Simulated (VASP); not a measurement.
Set up this calculation in VASP 6.6.1, as the native input.

| Quantity | Value |
| --- | --- |
| Task | single point |
| Functional | HSE06 |
| Potentials or basis | VASP PAW PBE potentials, release 64 (O, Sr_sv, Te) |
| Cutoff | 520 eV |
| k mesh | 4 × 4 × 4 |
| Occupations | gaussian, width 0.01 eV |
| Spin | no spin polarisation |
| Dipole correction | no |
| Grid for exact exchange (PRECFOCK) | Normal |
| Further INCAR settings | ALGO = Normal; EDIFF = 1e-07; NBANDS = 24 |
| Share of exact exchange | 0.25 |
| Screening parameter | 0.2079 1/Å |

Crystal: Sr2TeO.

```xyz
4
Lattice="4.3563 0.0000 0.0000 0.0000 4.3563 0.0000 0.0000 0.0000 6.1724" Properties=species:S:1:pos:R:3 pbc="T T T"
O     0.0000    0.0000    0.0000
Sr    0.0000    0.0000    3.0862
Sr    2.1782    2.1782    0.0000
Te    2.1782    2.1782    3.0862
```

One way to write it, as run:

POSCAR

```
Sr2TeO
1.0
    4.3563053198      0.0000000000      0.0000000000
    0.0000000000      4.3563053198      0.0000000000
    0.0000000000      0.0000000000      6.1723914874
O Sr Te
1 2 1
Direct
    0.0000000000      0.0000000000      0.0000000000
    0.0000000000      0.0000000000      0.5000000000
    0.5000000000      0.5000000000      0.0000000000
    0.5000000000      0.5000000000      0.5000000000
```

INCAR.step1

```
SYSTEM = Sr2TeO
  PREC = Accurate
  ENCUT = 520
  EDIFF = 1E-5
  ISMEAR = 0
  SIGMA = 0.01
  LREAL = .False.
  LASPH = .True.
  NELM = 80
  ALGO = Normal
  ISIF = 2
  LWAVE = .True.
  LCHARG = .False.
  NBANDS = 24
  GGA = PE
  KPAR = 2
```

INCAR.step2

```
SYSTEM = Sr2TeO
  PREC = Accurate
  ENCUT = 520
  EDIFF = 1E-7
  ISMEAR = 0
  SIGMA = 0.01
  LREAL = .False.
  LASPH = .True.
  NELM = 80
  ALGO = Normal
  ISIF = 2
  LWAVE = .False.
  LCHARG = .False.
  GGA = PE
  LHFCALC = .True.
  HFSCREEN = 0.2079
  PRECFOCK = Normal
  NBANDS = 24
  ISTART = 1
  KPAR = 2
```

KPOINTS

```
regular mesh
0
Gamma
  4 4 4
  0 0 0
```

Potentials or basis: VASP PAW PBE potentials, release 64 (O, Sr_sv, Te).

Launch:

```sh
$ cat potpaw_PBE.64/O/POTCAR potpaw_PBE.64/Sr_sv/POTCAR potpaw_PBE.64/Te/POTCAR > POTCAR
$ cp INCAR.step1 INCAR
$ mpirun -np 2 vasp_std > vasp.out
$ cp INCAR.step2 INCAR
$ mpirun -np 2 vasp_std > vasp.out
```

Results of the run:

```yaml
Pressure: -0.1 GPa
Band_gap_on_the_k_mesh: 2.44 eV
```

Caveat: the PAW data sets were made with another functional, which shifts forces and pressure a little; spin-orbit coupling is left out, which moves the levels of the heavy elements.

Run time: 2.4 h on 2 MPI ranks on AMD EPYC 7R43 64-Core Processor (Zen 3) (shared host), peak memory 0.36 GiB a rank.
